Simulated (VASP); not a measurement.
A run of VASP 6.6.1 is set up as follows.

The input INCAR:

```
PREC = Accurate ; ENCUT = 520
EDIFF = 1E-7 ; ISMEAR = 1
SIGMA = 0.1 ; LREAL = False
LASPH = True ; NELM = 60
ALGO = Fast ; ISIF = 2
LWAVE = False ; LCHARG = True
LELF = True ; LVHAR = True
NBANDS = 19
```

Contents of KPOINTS:

```
regular mesh
0
Gamma
  18 18 18
```

The input POSCAR:

```
Cr
1.0
    2.7742029314      0.0000000000      0.0000000000
    0.0000000000      2.7742029314      0.0000000000
    0.0000000000      0.0000000000      2.7951140087
Cr
2
Direct
    0.0000000000      0.0000000000      0.0000000000
    0.5000000000      0.5000000000      0.5000000000
```

Potentials or basis: VASP PAW LDA potentials, release 64 (Cr_pv).

The run is started by

```console
$ cat potpaw_LDA.64/Cr_pv/POTCAR > POTCAR
$ mpirun -np 1 vasp_std > vasp.out
```

Problem. Predict the band gap on the k mesh.

Solution. Zero (bands 12 and 13 overlap by 1.72 eV).

Problem. Predict the pressure.

Solution. 2.3 GPa.

Stress tensor (GPa, compression positive):
```
3.39 0.00 0.00
0.00 3.39 0.00
0.00 0.00 0.21
```

Caveat: the run has no spin polarisation. Spin polarisation is off, so any magnetic state and its effect on volume and gap are missing.

Cost: the LDA single point behind this (2 atoms in its input) took 85 s (wall time) on one MPI rank of Intel Xeon 6975P-C (Granite Rapids). The host was shared with other jobs.
